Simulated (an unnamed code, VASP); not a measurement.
## CsSnI3: VASP beside the unnamed code

```xyz
5
Lattice="6.4088 0.0000 0.0000 0.0000 6.4088 0.0000 0.0000 0.0000 6.4088" Properties=species:S:1:pos:R:3 pbc="T T T"
Cs    0.0000    0.0000    0.0000
Sn    3.2044    3.2044    3.2044
I     0.0000    3.2044    3.2044
I     3.2044    0.0000    3.2044
I     3.2044    3.2044    0.0000
```

Alike in both runs: task single point; functional PBE; k mesh 6 × 6 × 6; occupations gaussian, width 0.02 eV; no spin polarisation.

```csv
,VASP,unnamed code
version,VASP 6.6.1,unnamed code
potentials or method,"VASP PAW PBE potentials, release 64 (Cs_sv, Sn_d, I)","scalar-relativistic, plane waves, PAW"
plane-wave cutoff (eV),520,420
valence electrons in the cell,44,74
```

```tsv
	VASP	unnamed code	unnamed code less VASP
gap on the k mesh at the Fermi level (eV)	0.70	0.71	+0.005
least direct gap on the mesh (eV)	0.70	0.71	+0.005
pressure (GPa)	-0.8	-0.8	+0.01
```

The functional is the same, so the differences come from potentials, cutoffs and numerics. VASP's potentials hold 44 valence electrons a cell and the unnamed code's 74, so a difference there can come from the potentials and not from the codes.

Spin-orbit coupling is off throughout.

Run times:

|  | VASP | unnamed code |
| --- | --- | --- |
| wall time | not given | 27 s |
| run on | 1 core | 1 thread |
| processor | Intel Xeon 6975P-C (Granite Rapids) | Arm Neoverse V2 |
| launch command | `mpirun -np 1 vasp_std > vasp.out` | `dft run input.yaml --threads 1 --pin off --max-ram 2560MiB --backend cpu --events-out ev --progress --plain --runs-dir out` |

Each run was timed once on a host shared with other jobs, which can slow it. A run may also have computed things that aren't shown. The unnamed code was a development build. These times show the scale of the cost.
